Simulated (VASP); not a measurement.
Input of a VASP 6.6.1 run:

INCAR

```
  ALGO = Normal
  EDIFF = 1E-6
  ENCUT = 500
  GGA = PS
  GGA_COMPAT = False
  ISIF = 2
  ISMEAR = 0
  LASPH = True
  LCHARG = True
  LELF = True
  LREAL = False
  LVHAR = True
  LWAVE = False
  NBANDS = 19
  NELM = 120
  PREC = Accurate
  SIGMA = 0.05
```

KPOINTS

```
k-points
0
Gamma
  9 9 6
```

File POSCAR:

```
ZrS2
1.0
    3.6282246054     -0.0847190445      0.0000000000
   -1.8874811474      3.1844942012      0.0000000000
    0.0000000000      0.0000000000      6.1021430595
Zr S
1 2
Direct
    0.0000000000      0.0000000000      0.0000000000
    0.3333333333      0.6666666667      0.2468067758
    0.6666666667      0.3333333333      0.7531932242
```

Potentials or basis: VASP PAW PBE potentials, release 64 (Zr_sv, S).

Run with:

```sh
$ cat potpaw_PBE.64/Zr_sv/POTCAR potpaw_PBE.64/S/POTCAR > POTCAR
$ mpirun -np 1 vasp_std > vasp.out
```

Task: What does it give for the band gap on the k mesh?

Result: 0.56 eV (least direct gap 1.30 eV).

Task: What does it give for the pressure?

Result: -2.8 GPa.

Task: What does it give for the largest force?

Result: 0.557 eV/Å.

Forces in eV/Å, atoms in the order of the input:
```
Zr   0.000  0.000  0.000
S   -0.128 -0.012 -0.542
S    0.128  0.012  0.542
```

Caveat: the cell differs from its parent crystal (engineering shear strain xy -0.0467, normal strain along z +0.0367); semilocal functionals underestimate gaps, and a narrow one can read as zero; the PAW data sets were made with another functional, which shifts forces and pressure a little. A k mesh can miss the band edges.

Run time: the PBEsol single point behind this (3 atoms in its input) needed 7.3 min of wall time on one MPI rank of virtual AMD Turin. The host was shared with other jobs.
